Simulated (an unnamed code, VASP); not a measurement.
Al2Au: VASP beside the unnamed code

File POSCAR:

```
Al2Au
1.0
    0.0000000000      3.0000000000      3.0000000000
    3.0000000000      0.0000000000      3.0000000000
    3.0000000000      3.0000000000      0.0000000000
Au Al
1 2
Direct
    0.0000000000      0.0000000000      0.0000000000
    0.7500000000      0.7500000000      0.7500000000
    0.2500000000      0.2500000000      0.2500000000
```

INCAR.step1

```
SYSTEM = Al2Au
ALGO = Normal
EDIFF = 1E-5
ENCUT = 520
GGA = PE
ISIF = 2
ISMEAR = -1
LASPH = .True.
LREAL = .False.
LWAVE = .True.
NBANDS = 16
NELM = 80
PREC = Accurate
SIGMA = 0.05
```

INCAR.step2

```
SYSTEM = Al2Au
ALGO = Normal
EDIFF = 1E-6
ENCUT = 520
GGA = PE
HFSCREEN = 0.2079
ISIF = 2
ISMEAR = -1
ISTART = 1
LASPH = .True.
LCHARG = .True.
LELF = .True.
LHFCALC = .True.
LREAL = .False.
LVHAR = .True.
LWAVE = .False.
NBANDS = 16
NELM = 80
PREC = Accurate
PRECFOCK = Normal
SIGMA = 0.05
```

KPOINTS

```
k-points
0
Gamma
  4 4 4
  0 0 0
```

Contents of input.yaml:

```yaml
crystal:
  lattice:
    - [0.0, 3.0, 3.0]
    - [3.0, 0.0, 3.0]
    - [3.0, 3.0, 0.0]
  atoms:
    - { symbol: Au, position: [0.0, 0.0, 0.0] }
    - { symbol: Al, position: [0.75, 0.75, 0.75] }
    - { symbol: Al, position: [0.25, 0.25, 0.25] }
hamiltonian:
  xc: hse06
  pseudopotentials: { kind: paw }
kpoints:
  mp_grid: { grid: [4, 4, 4] }
  band_path:
    path:
      - [[0.0, 0.0, 0.0], [0.5, 0.0, 0.5], [0.5, 0.25, 0.75], [0.375, 0.375, 0.75], [0.0, 0.0, 0.0], [0.5, 0.5, 0.5], [0.625, 0.25, 0.625], [0.5, 0.25, 0.75], [0.5, 0.5, 0.5], [0.375, 0.375, 0.75]]
      - [[0.625, 0.25, 0.625], [0.5, 0.0, 0.5]]
    npoints: 4
scf:
  occupations: { method: fermi_dirac, width: 0.05 }
  n_extra_bands: 7
output:
  forces: true
  stress: true
  eigenvalues: true
  fatbands: false
  write_density: true
  write_potential: true
  elf: true
  volumetric_format: npy
```

Alike in both runs: functional HSE06; k mesh 4 × 4 × 4; occupations fermi-dirac, width 0.05 eV; no spin polarisation.

```csv
,VASP,unnamed code
version,VASP 6.6.1,unnamed code
potentials or method,"VASP PAW PBE potentials, release 64 (Au, Al)",unnamed-code PAW
plane-wave cutoff (eV),520,420
valence electrons in the cell,17,25
task,single point,band structure
```

The unnamed code gave:

| Property | Result |
| --- | --- |
| gap on the k mesh at the Fermi level (eV) | none |
| pressure (GPa) | 0.2 |

Q: What did VASP give for the same quantities?

A: gap on the k mesh at the Fermi level (eV): none; pressure (GPa): 0.0.

A gap of «none» marks a metal or a gap that the smearing closes. VASP's potentials hold 17 valence electrons a cell and the unnamed code's 25, so a difference there can come from the potentials and not from the codes.

The k mesh is coarse, so the values compare programs but aren't converged. Neither program's run includes spin-orbit coupling.

Time and hardware:

|  | VASP | unnamed code |
| --- | --- | --- |
| wall time | not given | 17 s |
| run on | 1 core | 2 threads |
| processor | Intel Xeon 8259CL | AMD EPYC 7R13 (Zen 3) |
| GPUs | none | 1 NVIDIA H100 GPU |
| launch command | `mpirun -np 1 vasp_std > vasp.out` | not recorded |

Each run was timed once on a host shared with other jobs, which can slow it. A run may also have computed things that aren't shown. The unnamed code was a development build. These times show the scale of the cost.
